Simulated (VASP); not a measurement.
# S (Fddd) in VASP: a series of runs

Runs on S. Level: LDA. Tasks: single point, relaxation of cell and atoms.

Everything below comes from runs of VASP 6.6.1. Logs are shortened: lines on timing, memory, paths and dates and some standing lists are left out, and cuts for length are marked.

## Step 1: The cell of the first run

Symmetry: Fddd, No. 70, orthorhombic system. Conventional cell: a = 9.969 Å, b = 12.247 Å, c = 23.528 Å, α = 90.00°, β = 90.00°, γ = 90.00°. Within 2.7 Å of S (site symmetry 1) lie 2 S at 2.05 Å. S (site symmetry 1) has 2 S at 2.05 Å within 2.7 Å. Within 2.7 Å of S (site symmetry 1) lie 2 S at 2.05 Å. Within 2.7 Å of S (site symmetry 1) lie 2 S at 2.05 to 2.06 Å.

## Step 2: Single point, LDA

Contents of INCAR:

```
SYSTEM = S
ALGO = Normal
EDIFF = 1E-7
ENCUT = 520
GGA = CA
ISIF = 2
ISMEAR = 0
LASPH = .True.
LCHARG = .True.
LELF = .True.
LREAL = Auto
LUSENCCL = .False.
LVHAR = .True.
LWAVE = .False.
NBANDS = 118
NELM = 80
PREC = Accurate
SIGMA = 0.05
```

Contents of KPOINTS:

```
k-points
0
Gamma
  4 4 4
  0 0 0
```

Contents of POSCAR:

```
S
1.0
    0.0000000000      6.1236731341     11.7640810589
    4.9843033569      0.0000000000     11.7640810589
    4.9843033569      6.1236731341      0.0000000000
S
32
Direct
    0.0776370965      0.2809628267      0.2582555381
    0.3831445387      0.2582555381      0.2809628267
    0.2582555381      0.3831445387      0.0776370965
    0.2809628267      0.0776370965      0.3831445387
    0.1723629035      0.9690371733      0.9917444619
    0.8668554613      0.9917444619      0.9690371733
    0.9917444619      0.8668554613      0.1723629035
    0.9690371733      0.1723629035      0.8668554613
    0.3136706473      0.4382728511      0.4109034650
    0.8371530366      0.4109034650      0.4382728511
    0.4109034650      0.8371530366      0.3136706473
    0.4382728511      0.3136706473      0.8371530366
    0.9363293527      0.8117271489      0.8390965350
    0.4128469634      0.8390965350      0.8117271489
    0.8390965350      0.4128469634      0.9363293527
    0.8117271489      0.9363293527      0.4128469634
    0.5218330066      0.3812549000      0.3062269349
    0.7906851584      0.3062269349      0.3812549000
    0.3062269349      0.7906851584      0.5218330066
    0.3812549000      0.5218330066      0.7906851584
    0.7281669934      0.8687451000      0.9437730651
    0.4593148416      0.9437730651      0.8687451000
    0.9437730651      0.4593148416      0.7281669934
    0.8687451000      0.7281669934      0.4593148416
    0.4510553604      0.5645737685      0.1214373997
    0.8629334714      0.1214373997      0.5645737685
    0.1214373997      0.8629334714      0.4510553604
    0.5645737685      0.4510553604      0.8629334714
    0.7989446396      0.6854262315      0.1285626003
    0.3870665286      0.1285626003      0.6854262315
    0.1285626003      0.3870665286      0.7989446396
    0.6854262315      0.7989446396      0.3870665286
```

Potentials or basis: VASP PAW LDA potentials, release 64 (S).

On the command line:

```console
$ cat potpaw_LDA.64/S/POTCAR > POTCAR
$ mpirun -np 1 vasp_std > vasp.out
```

OUTCAR:

```text
SYSTEM = S
   EDIFF = 1E-7
   ENCUT = 520
   GGA = CA
   ISIF = 2
   ISMEAR = 0
   LASPH = .True.
   LREAL = Auto
   NELM = 80
   PREC = Accurate

 ion  position               nearest neighbor table
   1  0.078  0.281  0.258-   4 2.05  10 2.05
   2  0.383  0.258  0.281-   3 2.05   9 2.05
   3  0.258  0.383  0.078-   2 2.05  12 2.05
   4  0.281  0.078  0.383-   1 2.05  11 2.05
   5  0.172  0.969  0.992-   8 2.05  14 2.05
   6  0.867  0.992  0.969-   7 2.05  13 2.05
[... 24 lines left out ...]
  31  0.129  0.387  0.799-  23 2.05  30 2.06
  32  0.685  0.799  0.387-  24 2.05  29 2.06

  LATTYP: Found a face centered orthorhombic cell.
 ALAT       =     9.9686067138
 B/A-ratio  =     1.2285915795
 C/A-ratio  =     2.3602257360

  Lattice vectors:

 A1 = (   0.0000000000,   6.1236731341,  11.7640810589)
 A2 = (   4.9843033569,   0.0000000000,  11.7640810589)
 A3 = (   4.9843033569,   6.1236731341,   0.0000000000)

Analysis of symmetry for initial positions (statically):
=====================================================================
 Subroutine PRICEL returns:
 Original cell was already a primitive cell.

 Routine SETGRP: Setting up the symmetry group for a
 face centered orthorhombic supercell.

 Subroutine GETGRP returns: Found  8 space group operations
 (whereof  4 operations were pure point group operations)
 out of a pool of  8 trial point group operations.

The static configuration has the point symmetry D_2 .
 The point group associated with its full space group is D_2h.

Analysis of symmetry for dynamics (positions and initial velocities):
=====================================================================
 Subroutine PRICEL returns:
 Original cell was already a primitive cell.

 Routine SETGRP: Setting up the symmetry group for a
 face centered orthorhombic supercell.

 Subroutine GETGRP returns: Found  8 space group operations
 (whereof  4 operations were pure point group operations)
 out of a pool of  8 trial point group operations.

The dynamic configuration has the point symmetry D_2 .
 The point group associated with its full space group is D_2h.

 Subroutine INISYM returns: Found  8 space group operations
 (whereof  4 operations are pure point group operations),
 and found     1 'primitive' translations

----------------------------------------------------------------------------------------

                                     Primitive cell

  volume of cell :     718.1323

  direct lattice vectors                    reciprocal lattice vectors
     0.000000000  6.123673134 11.764081059    -0.100314922  0.081650341  0.042502257
     4.984303357  0.000000000 11.764081059     0.100314922 -0.081650341  0.042502257
     4.984303357  6.123673134  0.000000000     0.100314922  0.081650341 -0.042502257

  length of vectors
    13.262464922 12.776419025  7.895736356     0.136148094  0.136148094  0.136148094

  position of ions in fractional coordinates (direct lattice)
     0.077637096  0.280962827  0.258255538
     0.383144539  0.258255538  0.280962827
     0.258255538  0.383144539  0.077637096
     0.280962827  0.077637096  0.383144539
     0.172362904  0.969037173  0.991744462
     0.866855461  0.991744462  0.969037173
[... 24 lines left out ...]
     0.128562600  0.387066529  0.798944640
     0.685426232  0.798944640  0.387066529

  ion indices of the primitive-cell ions
   primitive index   ion index
                 1           1
                 2           2
                 3           3
                 4           4
                 5           5
                 6           6
[... 24 lines left out ...]
                31          31
                32          32

----------------------------------------------------------------------------------------

 KPOINTS: k-points

Automatic generation of k-mesh.
 Grid dimensions read from file:
 generate k-points for:    4    4    4

 Generating k-lattice:

  Cartesian coordinates                     Fractional coordinates (reciprocal lattice)
[... 45 lines left out ...]
  Thomas-Fermi vector in A             =   2.189815
   LORBIT       =      0    0 simple, 1 ext, 2 COOP (PROOUT), +10 PAW based schemes
   GGA     = CA    functional components
   LHFCALC =     F    Hartree Fock is set to
   AEXX    =    0.0000 exact exchange contribution
   IVDW    =     0    specifies the selected vdW correction
   LEPSILON=     F    determine dielectric tensor
   LRPA    =     F    only Hartree local field effects (RPA)
 non-spin polarized calculation
 Gauss-broadening in eV      SIGMA  =   0.05
  energy-cutoff  :      520.00
  volume of cell :      718.13
 maximum number of plane-waves:     19395
 NGX is ok and might be reduce to   100

 number of electron     191.9999994 magnetization

 Free energy of the ion-electron system (eV)
  ---------------------------------------------------
  ext. energy  EPLUGINS =         0.00000000
  ---------------------------------------------------
  free energy    TOTEN  =      -149.18516740 eV

  energy without entropy =     -149.18516740  energy(sigma->0) =     -149.18516740

 E-fermi :   3.4394     XC(G=0):  -9.3323

 val. band max:        3.1926200368   @ k =   0.0000   0.0000   0.0000
 cond. band min:       4.8366821213   @ k =   0.0000   0.5000   0.5000
 fundamental gap:      1.6440620845
 Fermi energy:         3.4393525973

 k-point     1 :       0.0000    0.0000    0.0000
  band No.  band energies     occupation
      1     -13.5890      2.00000
      2     -13.2610      2.00000
      3     -13.2340      2.00000
      4     -13.2241      2.00000
      5     -12.7324      2.00000
      6     -12.5228      2.00000
[... 100 lines left out ...]
    107       6.0111      0.00000
    108       6.2100      0.00000

 k-point     2 :       0.2500    0.0000    0.0000
  band No.  band energies     occupation
      1     -13.5325      2.00000
      2     -13.2831      2.00000
      3     -13.2592      2.00000
      4     -13.2144      2.00000
      5     -12.6899      2.00000
      6     -12.6128      2.00000
[... 1768 lines left out ...]
 k-point    18 :       0.0000    0.5000    0.5000
  band No.  band energies     occupation
      1     -13.3104      2.00000
      2     -13.3104      2.00000
      3     -13.2813      2.00000
      4     -13.2813      2.00000
      5     -12.6670      2.00000
      6     -12.6670      2.00000
[... 100 lines left out ...]
    107       6.1662      0.00000
    108       6.1662      0.00000
 [bands above 108 left out]

------------------------ aborting loop because EDIFF is reached ----------------------------------------

  FORCE on cell =-STRESS in cart. coord.  units (eV):
  Direction    XX          YY          ZZ          XY          YZ          ZX
  --------------------------------------------------------------------------------------
  -------------------------------------------------------------------------------------
  Total       -2.1483007     -2.3430310     -2.8633572      0.0000000      0.0000000      0.0000000
  in kB       -4.7929311     -5.2273810     -6.3882461      0.0000000      0.0000000      0.0000000
  external PRESSURE =      -5.4695194 kB  Pullay stress =       0.0000000 kB

 VOLUME and BASIS-vectors are now :
 -----------------------------------------------------------------------------
  energy-cutoff  :      520.00
  volume of cell :      718.13
      direct lattice vectors                 reciprocal lattice vectors
     0.000000000  6.123673134 11.764081059    -0.100314922  0.081650341  0.042502257
     4.984303357  0.000000000 11.764081059     0.100314922 -0.081650341  0.042502257
     4.984303357  6.123673134  0.000000000     0.100314922  0.081650341 -0.042502257

 POSITION                                       TOTAL-FORCE (eV/Angst)
 -----------------------------------------------------------------------------------
      2.68763      2.05690      4.21860         0.054278      0.083617     -0.075829
      2.68763      4.06678      7.54548         0.054278     -0.083617      0.075829
      2.29668      2.05690      7.54548        -0.054278      0.083617      0.075829
      2.29668      4.06678      4.21860        -0.054278     -0.083617     -0.075829
      9.77313      7.12861     13.42752        -0.054278     -0.083617      0.075829
      9.77313     11.24241     21.86472        -0.054278      0.083617     -0.075829
[... 24 lines left out ...]
      5.91144      5.67975      6.06590        -0.089684     -0.037157     -0.071844
      5.91144      6.56760     17.46226        -0.089684      0.037157      0.071844
 -----------------------------------------------------------------------------------
    total drift:                               -0.000000     -0.000000     -0.000000

  FREE ENERGIE OF THE ION-ELECTRON SYSTEM (eV)
  ---------------------------------------------------
  free  energy   TOTEN  =      -149.1851673970 eV

  energy  without entropy=     -149.1851673970  energy(sigma->0) =     -149.18516740
```

Wall time 3.4 min (1 × NVIDIA H100 80GB with 1 thread of AMD EPYC 7R13 (Zen 3), shared host); peak memory 2.3 GiB.

What came out:

```yaml
Free_energy: -149.1852 eV
Pressure: -0.5 GPa
Largest_force: 0.125 eV/Å
Band_gap_on_the_k_mesh: 1.64 eV (least direct gap 1.86 eV)
```

Forces in eV/Å, atoms in the order of the input:
```
S    0.054  0.084 -0.076
S    0.054 -0.084  0.076
S   -0.054  0.084  0.076
S   -0.054 -0.084 -0.076
S   -0.054 -0.084  0.076
S   -0.054  0.084 -0.076
S    0.054 -0.084 -0.076
S    0.054  0.084  0.076
S   -0.116  0.006  0.029
S   -0.116 -0.006 -0.029
S    0.116  0.006 -0.029
S    0.116 -0.006  0.029
S    0.116 -0.006 -0.029
S    0.116  0.006  0.029
S   -0.116 -0.006  0.029
S   -0.116  0.006 -0.029
S    0.031 -0.113 -0.025
S    0.031  0.113  0.025
S   -0.031 -0.113  0.025
S   -0.031  0.113 -0.025
S   -0.031  0.113  0.025
S   -0.031 -0.113 -0.025
S    0.031  0.113 -0.025
S    0.031 -0.113  0.025
S   -0.090  0.037 -0.072
S   -0.090 -0.037  0.072
S    0.090  0.037  0.072
S    0.090 -0.037 -0.072
S    0.090 -0.037  0.072
S    0.090  0.037 -0.072
S   -0.090 -0.037 -0.072
S   -0.090  0.037  0.072
```

Stress tensor (GPa, compression positive):
```
-0.48  0.00  0.00
 0.00 -0.52  0.00
 0.00  0.00 -0.64
```

A k mesh can miss the band edges.

## Step 3: Single point, LDA

Contents of INCAR:

```
PREC     = Accurate       # precision mode
ENCUT    = 520            # plane-wave cutoff, eV
EDIFF    = 1E-6           # SCF threshold, eV
ISMEAR   = 0              # smearing method
SIGMA    = 0.05           # smearing width, eV
LREAL    = Auto         
LASPH    = T              # aspherical terms in the spheres
NELM     = 60             # most SCF steps
ALGO     = Normal         # electronic algorithm
ISIF     = 2              # what is computed and relaxed
LWAVE    = F              # write WAVECAR
LCHARG   = T              # write CHGCAR
LELF     = T              # ELF
LVHAR    = T            
NBANDS   = 118            # bands
LUSENCCL = F
```

Contents of KPOINTS:

```
regular mesh
0
Gamma
  4 4 4
```

POSCAR is that of step 2.

Potentials or basis: VASP PAW LDA potentials, release 64 (S).

On the command line:

```console
$ cat potpaw_LDA.64/S/POTCAR > POTCAR
$ mpirun -np 1 vasp_std > vasp.out
```

Run time: 3.3 min. Hardware: 1 × NVIDIA H100 80GB with 1 thread of AMD EPYC 7R13 (Zen 3), shared host; peak memory 2.3 GiB.

Results (log left out):

```yaml
Free_energy: -149.1852 eV
Pressure: -0.5 GPa
Largest_force: 0.125 eV/Å
Band_gap_on_the_k_mesh: 1.64 eV (least direct gap 1.86 eV)
```

Forces in eV/Å, atoms in the order of the input:
```
S    0.054  0.084 -0.076
S    0.054 -0.084  0.076
S   -0.054  0.084  0.076
S   -0.054 -0.084 -0.076
S   -0.054 -0.084  0.076
S   -0.054  0.084 -0.076
S    0.054 -0.084 -0.076
S    0.054  0.084  0.076
S   -0.116  0.006  0.029
S   -0.116 -0.006 -0.029
S    0.116  0.006 -0.029
S    0.116 -0.006  0.029
S    0.116 -0.006 -0.029
S    0.116  0.006  0.029
S   -0.116 -0.006  0.029
S   -0.116  0.006 -0.029
S    0.031 -0.113 -0.025
S    0.031  0.113  0.025
S   -0.031 -0.113  0.025
S   -0.031  0.113 -0.025
S   -0.031  0.113  0.025
S   -0.031 -0.113 -0.025
S    0.031  0.113 -0.025
S    0.031 -0.113  0.025
S   -0.090  0.037 -0.072
S   -0.090 -0.037  0.072
S    0.090  0.037  0.072
S    0.090 -0.037 -0.072
S    0.090 -0.037  0.072
S    0.090  0.037 -0.072
S   -0.090 -0.037 -0.072
S   -0.090  0.037  0.072
```

Stress tensor (GPa, compression positive):
```
-0.48  0.00  0.00
 0.00 -0.52  0.00
 0.00  0.00 -0.64
```

Levels at points of the mesh, in eV from the valence-band top:
| k point | band 94 | band 95 | band 96 | band 97 | band 98 | band 99 |
| --- | --- | --- | --- | --- | --- | --- |
| (0.00, 0.00, 0.00) | -0.73 | -0.36 | 0.00 | 1.86 | 1.97 | 2.11 |
| (0.50, 0.00, 0.00) | -0.62 | -0.57 | -0.34 | 1.99 | 2.02 | 2.13 |
| (0.50, 0.50, 0.00) | -0.83 | -0.18 | -0.18 | 1.87 | 1.87 | 2.27 |
| (0.50, 0.00, 0.50) | -0.61 | -0.24 | -0.24 | 1.82 | 1.82 | 2.10 |
| (0.00, 0.50, 0.50) | -0.56 | -0.33 | -0.33 | 1.64 | 1.64 | 1.91 |

A k mesh can miss the band edges.

## Step 4: Relaxation of cell and atoms, LDA

Contents of INCAR:

```
SYSTEM = S
PREC = Accurate
ENCUT = 600
EDIFF = 1E-6
ISMEAR = 0
SIGMA = 0.05
LREAL = Auto
LASPH = .TRUE.
NELM = 80
ALGO = Normal
ISIF = 3
LWAVE = .FALSE.
LCHARG = .FALSE.
GGA = CA
IBRION = 2
NSW = 50
EDIFFG = -0.01
LUSENCCL = .FALSE.
```

Contents of KPOINTS:

```
Automatic mesh
0
G
  4 4 4
  0 0 0
```

POSCAR is that of step 3.

On the command line:

```console
$ cat potpaw_LDA.64/S/POTCAR > POTCAR
$ mpirun -np 1 vasp_std > vasp.out
```

It took 14 min on 1 × NVIDIA H100 80GB with 1 thread of AMD EPYC 7R13 (Zen 3), shared host; peak memory 2.6 GiB.

The run converged. Its results:

- Free energy: -149.2076 eV
- Relaxed volume: 22.39 Å³/atom
- Relaxed cell: a = 13.253 Å, b = 12.766 Å, c = 7.890 Å, α = 75.75°, β = 69.01°, γ = 35.24°
- Space group after relaxing (to 0.1 Å): Fddd (No. 70)
- Energy gained by relaxing: 0.4 meV/atom
- Ionic steps: 11
- Pressure after relaxing: 0.0 GPa
- Largest force after relaxing: 0.009 eV/Å
- Band gap on the k mesh: 1.67 eV (least direct gap 1.89 eV)

Forces in eV/Å, atoms in the order of the input:
```
S    0.003  0.002  0.000
S    0.003 -0.002  0.000
S   -0.003  0.002  0.000
S   -0.003 -0.002  0.000
S   -0.003 -0.002  0.000
S   -0.003  0.002  0.000
S    0.003 -0.002  0.000
S    0.003  0.002  0.000
S    0.001  0.002  0.001
S    0.001 -0.002 -0.001
S   -0.001  0.002 -0.001
S   -0.001 -0.002  0.001
S   -0.001 -0.002 -0.001
S   -0.001  0.002  0.001
S    0.001 -0.002  0.001
S    0.001  0.002 -0.001
S    0.001 -0.002  0.006
S    0.001  0.002 -0.006
S   -0.001 -0.002 -0.006
S   -0.001  0.002  0.006
S   -0.001  0.002 -0.006
S   -0.001 -0.002  0.006
S    0.001  0.002  0.006
S    0.001 -0.002 -0.006
S   -0.008  0.001  0.000
S   -0.008 -0.001  0.000
S    0.008  0.001  0.000
S    0.008 -0.001  0.000
S    0.008 -0.001  0.000
S    0.008  0.001  0.000
S   -0.008 -0.001  0.000
S   -0.008  0.001  0.000
```

The path:
| step | energy change (eV) | largest force (eV/Å) | pressure (GPa) | volume (Å³) |
| --- | --- | --- | --- | --- |
| 1 | 0.0000 | 0.1266 | -0.52 | 718.13 |
| 2 | 0.0059 | 0.1633 | 0.68 | 710.66 |
| 3 | -0.0107 | 0.0165 | 0.01 | 714.79 |
| 4 | -0.0107 | 0.0171 | 0.02 | 714.72 |
| 5 | -0.0110 | 0.0135 | 0.02 | 714.80 |
| 6 | -0.0114 | 0.0182 | 0.03 | 715.01 |
| 7 | -0.0116 | 0.0129 | 0.03 | 715.35 |
| 8 | -0.0118 | 0.0118 | 0.01 | 715.75 |
| 9 | -0.0117 | 0.0308 | -0.02 | 716.55 |
| 10 | -0.0118 | 0.0145 | 0.01 | 715.97 |
| 11 | -0.0120 | 0.0086 | 0.02 | 716.37 |

Final structure:
```cif
data_structure
_symmetry_space_group_name_H-M 'P 1'
_symmetry_Int_Tables_number 1
_cell_length_a 13.2525
_cell_length_b 12.7656
_cell_length_c 7.8897
_cell_angle_alpha 75.752
_cell_angle_beta 69.007
_cell_angle_gamma 35.241
_cell_volume 716.37
loop_
_atom_site_label
_atom_site_type_symbol
_atom_site_fract_x
_atom_site_fract_y
_atom_site_fract_z
_atom_site_occupancy
S1 S 0.07755 0.28048 0.25882 1
S2 S 0.38316 0.25882 0.28048 1
S3 S 0.25882 0.38316 0.07755 1
S4 S 0.28048 0.07755 0.38316 1
S5 S 0.17245 0.96952 0.99118 1
S6 S 0.86684 0.99118 0.96952 1
S7 S 0.99118 0.86684 0.17245 1
S8 S 0.96952 0.17245 0.86684 1
S9 S 0.31382 0.43845 0.41007 1
S10 S 0.83766 0.41007 0.43845 1
S11 S 0.41007 0.83766 0.31382 1
S12 S 0.43845 0.31382 0.83766 1
S13 S 0.93618 0.81155 0.83993 1
S14 S 0.41234 0.83993 0.81155 1
S15 S 0.83993 0.41234 0.93618 1
S16 S 0.81155 0.93618 0.41234 1
S17 S 0.52174 0.38116 0.30561 1
S18 S 0.79149 0.30561 0.38116 1
S19 S 0.30561 0.79149 0.52174 1
S20 S 0.38116 0.52174 0.79149 1
S21 S 0.72826 0.86884 0.94439 1
S22 S 0.45851 0.94439 0.86884 1
S23 S 0.94439 0.45851 0.72826 1
S24 S 0.86884 0.72826 0.45851 1
S25 S 0.45117 0.56406 0.12142 1
S26 S 0.86335 0.12142 0.56406 1
S27 S 0.12142 0.86335 0.45117 1
S28 S 0.56406 0.45117 0.86335 1
S29 S 0.79883 0.68594 0.12858 1
S30 S 0.38665 0.12858 0.68594 1
S31 S 0.12858 0.38665 0.79883 1
S32 S 0.68594 0.79883 0.38665 1
```

Levels at points of the mesh, in eV from the valence-band top:
| k point | band 94 | band 95 | band 96 | band 97 | band 98 | band 99 |
| --- | --- | --- | --- | --- | --- | --- |
| (0.00, 0.00, 0.00) | -0.74 | -0.36 | 0.00 | 1.89 | 2.00 | 2.13 |
| (0.50, 0.00, 0.00) | -0.63 | -0.58 | -0.34 | 2.02 | 2.04 | 2.15 |
| (0.50, 0.50, 0.00) | -0.85 | -0.19 | -0.19 | 1.89 | 1.89 | 2.29 |
| (0.50, 0.00, 0.50) | -0.62 | -0.25 | -0.25 | 1.84 | 1.84 | 2.12 |
| (0.00, 0.50, 0.50) | -0.57 | -0.33 | -0.33 | 1.67 | 1.67 | 1.93 |

A k mesh can miss the band edges.
